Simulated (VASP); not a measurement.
Wanted: the native input for a VASP 6.6.1 run.

```
Task                   : relaxation of the atoms
Functional             : PBEsol
Potentials or basis    : VASP PAW PBE potentials, release 64 (O, Mg, Ga_d)
Cutoff                 : 520 eV
k mesh                 : 1 × 1 × 1, shifted
Occupations            : fermi-dirac, width 0.05 eV
Spin                   : no spin polarisation
Dipole correction      : no
Further INCAR settings : LREAL = Auto; ALGO = Normal; EDIFF = 1e-07; ISYM = -1; IBRION = 2; EDIFFG = -0.03; NSW = 100
```

The structure of Mg15GaO16 (a cell with a defect) lies in POSCAR:

```
Mg15GaO16
1.0
    8.4288080000      0.0000000000      0.0000000000
    0.0000000000      8.4288080000      0.0000000000
    0.0000000000      0.0000000000      8.4288080000
O Mg Ga
32 30 2
Direct
    0.2484230000      0.9976700000      0.0017830000
    0.2533520000      0.9973530000      0.5003920000
    0.2489370000      0.5012310000      0.9987530000
    0.2508160000      0.5018090000      0.5024370000
    0.7490480000      0.0003380000      0.9992450000
    0.7510150000      0.0007030000      0.4967710000
    0.7513440000      0.5026890000      0.0023280000
    0.7484880000      0.4994990000      0.5028300000
    0.9961120000      0.2493830000      0.0005370000
    0.9984350000      0.2452570000      0.4982800000
    0.9960500000      0.7494380000      0.0022490000
    0.0018910000      0.7512220000      0.5008080000
    0.5010550000      0.2439140000      0.0013920000
    0.5007020000      0.2503720000      0.4990310000
    0.4992110000      0.7547850000      0.9988200000
    0.5015990000      0.7537110000      0.4992920000
    0.0011220000      0.0056100000      0.2523080000
    0.0006400000      0.0001570000      0.7545940000
    0.9984710000      0.4993680000      0.2504420000
    0.0053430000      0.5017990000      0.7511290000
    0.5016950000      0.9960060000      0.2518130000
    0.4985120000      0.9980340000      0.7497950000
    0.4985440000      0.4988770000      0.2489900000
    0.4963410000      0.5030210000      0.7466490000
    0.2497430000      0.2517090000      0.2522850000
    0.2500720000      0.2492030000      0.7477570000
    0.2460340000      0.7509670000      0.2485670000
    0.2542380000      0.7494460000      0.7512570000
    0.7499680000      0.2487780000      0.2475500000
    0.7484150000      0.2527850000      0.7485080000
    0.7495230000      0.7477910000      0.2529020000
    0.7531490000      0.7459310000      0.7486340000
    0.0000120000      0.9980040000      0.0003880000
    0.9954400000      0.9985110000      0.4989530000
    0.9969590000      0.5006780000      0.9987900000
    0.0011650000      0.5053780000      0.5012040000
    0.4981470000      0.9989180000      0.0012160000
    0.5008330000      0.0008700000      0.4963940000
    0.5042130000      0.5001690000      0.0013910000
    0.2513540000      0.2471030000      0.0022590000
    0.2507190000      0.7479750000      0.0021640000
    0.2512660000      0.7509450000      0.4983360000
    0.7487090000      0.2487610000      0.9975160000
    0.7508180000      0.2501020000      0.4980640000
    0.7500930000      0.7508090000      0.9984460000
    0.7524050000      0.7500610000      0.4996780000
    0.2467290000      0.0003110000      0.2480330000
    0.2496470000      0.0005930000      0.7503770000
    0.2511490000      0.5038010000      0.2484120000
    0.2475840000      0.5009290000      0.7546020000
    0.7518790000      0.0014860000      0.2470250000
    0.7541360000      0.9962410000      0.7514560000
    0.7500390000      0.5068190000      0.2504770000
    0.7503210000      0.4988140000      0.7505490000
    0.9992950000      0.2516640000      0.2504210000
    0.0008430000      0.2481250000      0.7500640000
    0.9976300000      0.7487340000      0.2499210000
    0.9961730000      0.7478780000      0.7478270000
    0.5096510000      0.2475050000      0.2488370000
    0.4953440000      0.2503010000      0.7479490000
    0.4995360000      0.7475540000      0.2517650000
    0.5019140000      0.7433880000      0.7498320000
    0.4974400000      0.4965980000      0.4942520000
    0.2465190000      0.2491620000      0.4991160000
```

These files were run (other wordings do the same):

INCAR

```
PREC = Accurate
ENCUT = 520
EDIFF = 1E-7
ISMEAR = -1
SIGMA = 0.05
LREAL = Auto
LASPH = True
NELM = 120
ALGO = Normal
ISIF = 2
LWAVE = False
LCHARG = False
GGA = PS
IBRION = 2
NSW = 100
EDIFFG = -0.03
ISYM = -1
GGA_COMPAT = False
NELMIN = 4
```

KPOINTS

```
explicit points
1
Reciprocal
  0.25000000   0.25000000   0.25000000 1
```

Potentials or basis: VASP PAW PBE potentials, release 64 (O, Mg, Ga_d).

The run is started by

```sh
$ cat potpaw_PBE.64/O/POTCAR potpaw_PBE.64/Mg/POTCAR potpaw_PBE.64/Ga_d/POTCAR > POTCAR
$ mpirun -np 1 vasp_std > vasp.out
```

Results of the run:

| Property | Result |
| --- | --- |
| Energy gained by relaxing | 15.6 meV/atom |
| Ionic steps | 28 |
| Pressure after relaxing | 2.9 GPa |
| Largest force after relaxing | 0.022 eV/Å |
| Band gap on the k mesh | 1.59 eV |

Caveat: the PAW data sets were made with another functional, which shifts forces and pressure a little.

It took 56 min on 1 thread of AMD EPYC 9R45 (Zen 5) (shared host), peak memory 0.66 GiB.
